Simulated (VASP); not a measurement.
# GaP (Imm2) in VASP: G0W0 quasiparticle levels with PBEsol

Aim: the G0W0 quasiparticle levels of GaP with PBEsol.

Everything below comes from runs of VASP 6.6.1. Logs are shortened: lines on timing, memory, paths and dates and some standing lists are left out, and cuts for length are marked.

### 1 The cell of the first run

The structure is orthorhombic, space group Imm2 (No. 44). The conventional cell has a = 3.826 Å, b = 3.884 Å, c = 5.493 Å, α = 90.00°, β = 90.00°, γ = 90.00°. Within 3.1 Å of Ga (site symmetry mm2) lie 4 P at 2.36 to 2.37 Å. Within 3.1 Å of P (site symmetry mm2) lie 4 Ga at 2.36 to 2.37 Å.

### 2 G0W0 quasiparticle levels, PBEsol

POSCAR reads:

```
GaP
1.0
   -0.0205754225      2.7260560937      2.7466315162
    2.7260560937     -0.0205754225      2.7466315162
    2.7054806711      2.7054806711      0.0000000000
Ga P
1 1
Direct
   -0.0010095041     -0.0010095041      0.0010095041
    0.2510095041      0.2510095041      0.2489904959
```

INCAR.step1 reads:

```
SYSTEM = GaP
  PREC = Accurate
  ENCUT = 500
  EDIFF = 1E-8
  ISMEAR = 0
  SIGMA = 0.01
  LREAL = .False.
  LASPH = .True.
  NELM = 60
  ALGO = Normal
  LWAVE = .True.
  LCHARG = .False.
  GGA = PS
```

INCAR.step2 reads:

```
SYSTEM = GaP
  PREC = Accurate
  ENCUT = 500
  EDIFF = 1E-8
  ISMEAR = 0
  SIGMA = 0.01
  LREAL = .False.
  LASPH = .True.
  NELM = 1
  ALGO = Exact
  LWAVE = .True.
  LCHARG = .False.
  GGA = PS
  NBANDS = 232
  LOPTICS = .True.
  ISTART = 1
```

INCAR.step3 reads:

```
SYSTEM = GaP
  PREC = Accurate
  ENCUT = 500
  EDIFF = 1E-8
  ISMEAR = 0
  SIGMA = 0.01
  LREAL = .False.
  LASPH = .True.
  ALGO = EVGW0
  LWAVE = .False.
  LCHARG = .False.
  GGA = PS
  NELMGW = 1
  NBANDS = 232
  ENCUTGW = 180.0
  NOMEGA = 96
  PRECFOCK = Fast
  ISTART = 1
  NBANDSGW = 17
  OMEGAMAX = 20
```

KPOINTS reads:

```
Automatic mesh
0
Gamma
  4 4 4
  0 0 0
```

Potentials or basis: VASP PAW PBE potentials, release 64 (Ga_d_GW, P_GW).

Started as:

```sh
cat potpaw_PBE.64/Ga_d_GW/POTCAR potpaw_PBE.64/P_GW/POTCAR > POTCAR
cp INCAR.step1 INCAR
mpirun -np 1 vasp_std > vasp.out
cp INCAR.step2 INCAR
mpirun -np 1 vasp_std > vasp.out
cp INCAR.step3 INCAR
mpirun -np 1 vasp_std > vasp.out
```

OUTCAR:

```text
SYSTEM = GaP
   PREC = Accurate
   ENCUT = 500
   EDIFF = 1E-8
   ISMEAR = 0
   LREAL = .False.
   LASPH = .True.
   GGA = PS
   NELMGW = 1
   ENCUTGW = 180.0
   PRECFOCK = Fast
   ISTART = 1

 ion  position               nearest neighbor table
   1  0.999  0.999  0.001-   2 2.36   2 2.36   2 2.37   2 2.37
   2  0.251  0.251  0.249-   1 2.36   1 2.36   1 2.37   1 2.37

  LATTYP: Found a body centered orthorhombic cell.
 ALAT       =     3.8261274578
 B/A-ratio  =     1.0152101789
 C/A-ratio  =     1.4357240037

  Lattice vectors:

 A1 = (   0.0205754225,  -2.7260560937,  -2.7466315162)
 A2 = (  -0.0205754226,   2.7260560936,  -2.7466315162)
 A3 = (   2.7260560937,  -0.0205754225,   2.7466315162)

Analysis of symmetry for initial positions (statically):
=====================================================================
 Subroutine PRICEL returns:
 Original cell was already a primitive cell.

 Routine SETGRP: Setting up the symmetry group for a
 body centered orthorhombic supercell.

 Subroutine GETGRP returns: Found  4 space group operations
 (whereof  4 operations were pure point group operations)
 out of a pool of  8 trial point group operations.

The static configuration has the point symmetry C_2v.

Analysis of symmetry for dynamics (positions and initial velocities):
=====================================================================
 Subroutine PRICEL returns:
 Original cell was already a primitive cell.

 Routine SETGRP: Setting up the symmetry group for a
 body centered orthorhombic supercell.

 Subroutine GETGRP returns: Found  4 space group operations
 (whereof  4 operations were pure point group operations)
 out of a pool of  8 trial point group operations.

The dynamic configuration has the point symmetry C_2v.

 Subroutine INISYM returns: Found  4 space group operations
 (whereof  4 operations are pure point group operations),
 and found     1 'primitive' translations

----------------------------------------------------------------------------------------

                                     Primitive cell
[... 45 lines left out ...]

 Following reciprocal coordinates:
            Coordinates               Weight
  0.000000  0.000000  0.000000      1.000000
  0.250000  0.000000  0.000000      4.000000
  0.500000  0.000000  0.000000      2.000000
  0.250000  0.250000  0.000000      2.000000
  0.500000  0.250000  0.000000      4.000000
 -0.250000  0.250000  0.000000      2.000000
[... 10 lines left out ...]
  0.250000  0.250000  0.500000      2.000000
 -0.250000  0.250000  0.500000      2.000000
   k-points           NKPTS =     18   k-points in BZ     NKDIM =     64   number of bands    NBANDS=    232
   number of dos      NEDOS =    301   number of ions     NIONS =      2
   total plane-waves  NPLWV =  21952
   dimension x,y,z NGX =    28 NGY =   28 NGZ =   28
   dimension x,y,z NGXF=    56 NGYF=   56 NGZF=   56
   ions per type =               1   1
   NGX,Y,Z   is equivalent  to a cutoff of  12.03, 12.03, 12.17 a.u.
   NGXF,Y,Z  is equivalent  to a cutoff of  24.06, 24.06, 24.33 a.u.
 SYSTEM =  GaP
   PREC   = accura    normal or accurate (medium, high low for compatibility)
   ISTART =      1    job   : 0-new  1-cont  2-samecut
   ICHARG =      0    charge: 1-file 2-atom 10-const
   ISPIN  =      1    spin polarized calculation?
   LNONCOLLINEAR =      F non collinear calculations
   LSORBIT =      F    spin-orbit coupling
   LASPH  =      T    aspherical Exc in radial PAW
   ENCUT  =  500.0 eV  36.75 Ry    6.06 a.u.   7.06  7.06  6.98*2*pi/ulx,y,z
   NELM   =     60;   NELMIN=  2; NELMDL=  0     # of ELM steps
   EDIFF  = 0.1E-07   stopping-criterion for ELM
   LREAL  =      F    real-space projection
   EDIFFG = 0.1E-06   stopping-criterion for IOM
   NSW    =      0    number of steps for IOM
   IBRION =     -1    ionic relax: 0-MD 1-quasi-New 2-CG
   NFREE  =      0    steps in history (QN), initial steepest desc. (CG)
   ISIF   =      0    stress and relaxation
   ISYM   =      3    0-nonsym 1-usesym 2-fastsym
   POTIM  = 0.5000    time-step for ionic-motion
   TEBEG  =    0.0;   TEEND  =   0.0 temperature during run
   PSTRESS=    0.0 pullay stress
   NELECT =      18.0000    total number of electrons
   NUPDOWN=      -1.0000    fix difference up-down
   EMIN   =  10.00;   EMAX   =-10.00  energy-range for DOS
   EFERMI =   0.00;   METHOD = LEGACY
   ISMEAR =     0;   SIGMA  =   0.01  broadening in eV -4-tet -1-fermi 0-gaus
   EFERMI_NEDOS =   21; number of points for ismear=-14 and -15
   IALGO  =     38    algorithm
   IMIX   =      4    mixing-type and parameters
     AMIX     =   0.40;   BMIX     =  1.00
     AMIX_MAG =   1.60;   BMIX_MAG =  1.00
  volume/ion in A,a.u.               =      20.41       137.73
  Fermi-wavevector in a.u.,A,eV,Ry     =   1.246065  2.354721 21.125456  1.552677
  Thomas-Fermi vector in A             =   2.380259
   LORBIT       =      0    0 simple, 1 ext, 2 COOP (PROOUT), +10 PAW based schemes
   GGA     = PS    functional components
   LHFCALC =     T    Hartree Fock is set to
   PRECFOCK=fast      Normal, Fast or Accurate (Low or Medium for compatibility)
   ENCUT4O =  -1.0   cutoff for four orbital integrals eV
   NKREDX  =     1    reduce k-point grid by
   NKREDY  =     1    reduce k-point grid by
   NKREDZ  =     1    reduce k-point grid by
   AEXX    =    1.0000 exact exchange contribution
   HFSCREEN=    0.0000 screening length (either q_TF or 0.3 A-1)
   HFSCREENC=   0.0000 screening length for correlation (either q_TF or 0.3 A-1)
   ENCUTFOCK=  -1.0 apply spherical cutoff to Coloumb kernel
   IVDW    =     0    specifies the selected vdW correction
   LEPSILON=     F    determine dielectric tensor
   LRPA    =     F    only Hartree local field effects (RPA)
   LRPAFORCE           =     F    calculate RPA forces
   ENCUTGW             = 180.0    cutoff for response function in eV
   ENCUTGWSOFT         = 144.0    soft cutoff for Coulomb kernel in GW response function in eV
   ENCUTLF             =  -1.0    cutoff for local field effects
   NELMGW              =     1    number of iterations in solving QP/BSE equation
   NELMHF              =     1    number of iterations in the inner HF iteration
   NKREDLFX            =     1    NKREDLFY  =   1   NKREDLFZ  =   1
 non-spin polarized calculation
 Gauss-broadening in eV      SIGMA  =   0.01
  energy-cutoff  :      500.00
  volume of cell :       40.82
 maximum number of plane-waves:      1048
  NGX = 16; NGY = 16; NGZ = 16
   NGX = 15   NGY = 15   NGZ = 13
 maximum number of plane-waves:       243

 QP shifts <psi_nk| G(iteration)W_0 |psi_nk>: iteration 1
 for sc-GW calculations column KS-energies equals QP-energies in previous step
 and V_xc(KS)=  KS-energies - (<T + V_ion + V_H > + <T+V_H+V_ion>^1  + <V_x>^1)

 k-point   1 :       0.0000    0.0000    0.0000
  band No.  KS-energies  QP-energies   sigma(KS)   V_xc(KS)     V^pw_x(r,r')   Z            occupation Imag(sigma)

      1     -10.3419     -12.5633     -24.9079     -21.6491     -34.9768       0.6817       2.0000       0.1728
      2     -10.3396     -12.5617     -24.9100     -21.6512     -34.9806       0.6819       2.0000       0.1733
      3     -10.3396     -12.5617     -24.9100     -21.6512     -34.9806       0.6819       2.0000       0.1733
      4     -10.2438     -12.5020     -25.0662     -21.7705     -35.1125       0.6852       2.0000       0.1406
      5     -10.2438     -12.5020     -25.0662     -21.7705     -35.1125       0.6852       2.0000       0.1406
      6      -8.2319      -8.7337     -12.1669     -11.3866     -18.6003       0.6430       2.0000       0.9577
[... 353 lines left out ...]
      3     -10.2825     -12.5215     -25.0124     -21.7418     -35.0928       0.6846       2.0000       0.1643
      4     -10.2601     -12.5060     -25.0329     -21.7457     -35.0828       0.6832       2.0000       0.1444
      5     -10.2343     -12.4908     -25.0695     -21.7804     -35.1269       0.6861       2.0000       0.1393
      6      -5.1571      -5.7342     -13.6361     -12.8020     -19.2328       0.6919       2.0000       0.6386
[... 9 lines left out ...]
     16      17.8891      18.1208     -10.9441     -11.2604      -4.0229       0.7326       0.0000      -0.6515
     17      17.9748      18.0511     -10.2576     -10.3593      -3.6958       0.7506       0.0000      -0.6422
```

OUTCAR.step1:

```text
SYSTEM = GaP
   PREC = Accurate
   ENCUT = 500
   EDIFF = 1E-8
   ISMEAR = 0
   LREAL = .False.
   LASPH = .True.
[... 501 lines left out ...]
      2.70548      2.70548      5.48772         0.000000      0.000000      0.006154
      1.35274      1.35274      1.37886        -0.000000     -0.000000     -0.006154
 -----------------------------------------------------------------------------------
    total drift:                                0.000008      0.000008     -0.000215

  FREE ENERGIE OF THE ION-ELECTRON SYSTEM (eV)
  ---------------------------------------------------
  free  energy   TOTEN  =        -9.7592214258 eV

  energy  without entropy=       -9.7592214258  energy(sigma->0) =       -9.75922143
```

OUTCAR.step2:

```text
SYSTEM = GaP
   PREC = Accurate
   ENCUT = 500
   EDIFF = 1E-8
[... 981 lines left out ...]
  --------------------------------------------------------------------------------------------------------------
     0.00000    21.40330    21.40330    21.13349     0.16549     0.00000     0.00000
     2.24065    32.78609    32.78609    33.29220     0.45552     0.00000     0.00000
     4.48129   -30.11058   -30.11058   -30.26701     6.76352    -0.00000    -0.00000
     6.72194    -5.74095    -5.74095    -5.71476    -0.31108    -0.00000    -0.00000
     8.96258    -1.57579    -1.57579    -1.76262     0.01819    -0.00000    -0.00000
    11.20323    -2.09366    -2.09366    -2.03840     0.02334    -0.00000    -0.00000
[... 92 lines left out ...]
   219.58333     0.98802     0.98802     0.98803    -0.00002    -0.00000    -0.00000
   221.82397     0.98830     0.98830     0.98831    -0.00002    -0.00000    -0.00000
```

It took 8.1 min on 1 thread of Intel Xeon Platinum 8259CL at 2.50GHz (Skylake/Cascade Lake), shared host; peak memory 0.65 GiB.

What came out:

```yaml
Quasiparticle_gap: 2.05 eV
Least_direct_quasiparticle_gap: 2.50 eV
Band_gap_of_the_starting_levels_on_the_mesh: 1.39 eV
Least_direct_gap_of_the_starting_levels_on_the_mesh: 1.59 eV
```

Caveat: the k points lie up to 0.50 Å⁻¹ apart; bands, screening cutoff and mesh are small and nothing is extrapolated, so the quasiparticle values aren't converged.
